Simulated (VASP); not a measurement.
The system is Al2O3.

```xyz
5
Lattice="1.5008 0.8665 5.7667 -1.5008 0.8665 5.7667 0.0000 -1.7330 5.7667" Properties=species:S:1:pos:R:3 pbc="T T T"
Al    0.0000    0.0000   13.9623
Al    0.0000    0.0000    5.3066
O     0.0000    0.0000   16.8128
O     0.0000    0.0000    7.2293
O     0.0000    0.0000    3.3475
```

Program: VASP 6.6.1. Alike in all runs: task single point; level PBE; potentials or basis VASP PAW PBE potentials, release 64 (Al, O); no spin polarisation; cell as given; cutoff (eV) 600; smearing gaussian 0.1 eV.

Question: Order these runs on this cell by their band gap on the k mesh, lowest first.
A. k mesh 2 × 3 × 2, shifted
B. k mesh 3 × 3 × 3, shifted
C. k mesh 5 × 5 × 5

Answer: C (4.30 eV), B (4.89 eV), A (6.95 eV).

Caveats: all runs use coarse meshes; a shifted mesh leaves out Γ, where band edges can lie (at least some runs).

A k mesh can miss the band edges, odd and even meshes differently.

Time and hardware: 3 timed runs behind this (PBE single point; inputs of 5 atoms) took 36 to 75 s of wall time each, on one MPI rank of Intel Xeon Platinum 8375C (Ice Lake). Launch command: `mpirun -np 1 vasp_std > vasp.out`. The hosts were shared with other jobs.
